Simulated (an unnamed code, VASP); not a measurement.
## Two plane-wave programs on Si

The input INCAR:

```
SYSTEM = Si
ALGO = Normal
DIPOL = 0.5 0.5 0.371
EDIFF = 1E-6
ENCUT = 400
GGA = PS
GGA_COMPAT = .False.
IDIPOL = 3
ISIF = 2
ISMEAR = 0
LASPH = .True.
LCHARG = .False.
LDIPOL = .True.
LREAL = .False.
LWAVE = .False.
NBANDS = 31
NELM = 120
NELMDL = -8
PREC = Accurate
SIGMA = 0.1
```

File KPOINTS:

```
k-points
0
Gamma
  9 7 1
  0 0 0
```

Contents of POSCAR:

```
Si
1.0
    3.8417168266      0.0000000000      0.0000000000
    0.0000000000      5.4330080390      0.0000000000
    0.0000000000      0.0000000000     30.8313525750
Si
10
Direct
    0.4937599636     -0.0563567847      0.2647249049
   -0.0062442834      0.7473252275      0.2390555986
   -0.0063137796      0.5334853536      0.3059879602
    0.4936872460      0.2858765942      0.3090388356
    0.4936904741      0.0246906715      0.3704541992
   -0.0063112763      0.7753893908      0.3697997995
   -0.0063096171      0.5252065724      0.4323186853
    0.4936908779      0.2791436513      0.4324134511
    0.4935959213      0.0267389157      0.4937070048
   -0.0064166179      0.7827336288      0.4935143932
```

Input for the unnamed code:

```yaml
crystal:
  lattice:
    - [3.8417168266, 0.0, 0.0]
    - [0.0, 5.433008039, 0.0]
    - [0.0, 0.0, 30.831352575]
  atoms:
    - { symbol: Si, position: [0.4937599636, -0.0563567847, 0.2647249049] }
    - { symbol: Si, position: [-0.0062442834, 0.7473252275, 0.2390555986] }
    - { symbol: Si, position: [-0.0063137796, 0.5334853536, 0.3059879602] }
    - { symbol: Si, position: [0.493687246, 0.2858765942, 0.3090388356] }
    - { symbol: Si, position: [0.4936904741, 0.0246906715, 0.3704541992] }
    - { symbol: Si, position: [-0.0063112763, 0.7753893908, 0.3697997995] }
    - { symbol: Si, position: [-0.0063096171, 0.5252065724, 0.4323186853] }
    - { symbol: Si, position: [0.4936908779, 0.2791436513, 0.4324134511] }
    - { symbol: Si, position: [0.4935959213, 0.0267389157, 0.4937070048] }
    - { symbol: Si, position: [-0.0064166179, 0.7827336288, 0.4935143932] }
basis:
  ecutwfc: 420
kpoints:
  mp_grid: { grid: [9, 7, 1] }
hamiltonian:
  xc: pbesol
scf:
  occupations: { method: gaussian, width: 0.1 }
output:
  forces: true
  stress: true
  eigenvalues: true
  write_density: true
  write_potential: true
  elf: true
  volumetric_format: npy
efield:
  axis: 3
  dipole_correction: true
  ramp_width: 0.04
```

Alike in both runs: task single point; functional PBEsol; k mesh 9 × 7 × 1; occupations gaussian, width 0.1 eV; no spin polarisation.

|  | VASP | unnamed code |
| --- | --- | --- |
| version | VASP 6.6.1 | unnamed code |
| potentials or method | VASP PAW PBE potentials, release 64 (Si) | scalar-relativistic, plane waves, PAW |
| plane-wave cutoff (eV) | 400 | 420 |
| valence electrons in the cell | 40 | 40 |

|  | VASP | unnamed code | unnamed code less VASP |
| --- | --- | --- | --- |
| gap on the k mesh at the Fermi level (eV) | none | none | - |
| rms of the force components (eV/Å) | 0.153 | 0.156 | +0.0022 |

VASP's potentials were made for PBE, not for PBEsol. Atom by atom the forces differ by 0.004 eV/Å (rms over components). A gap of «none» marks a metal or a gap that the smearing closes. With one functional, cell and mesh, what is left measures potentials, basis and numerics. The unnamed code's warnings: xc potential rough in thin density.

Time and hardware:

- unnamed code: 23 s of wall time on 4 threads of an Arm Neoverse V2, started by `dft run input.yaml --threads 4 --pin off --max-ram 10240MiB --backend cpu --events-out ev --progress --plain --runs-dir out`.

Each run was timed once on a host shared with other jobs, which can slow it. A time includes anything else that the run computed. The unnamed code was a development build.
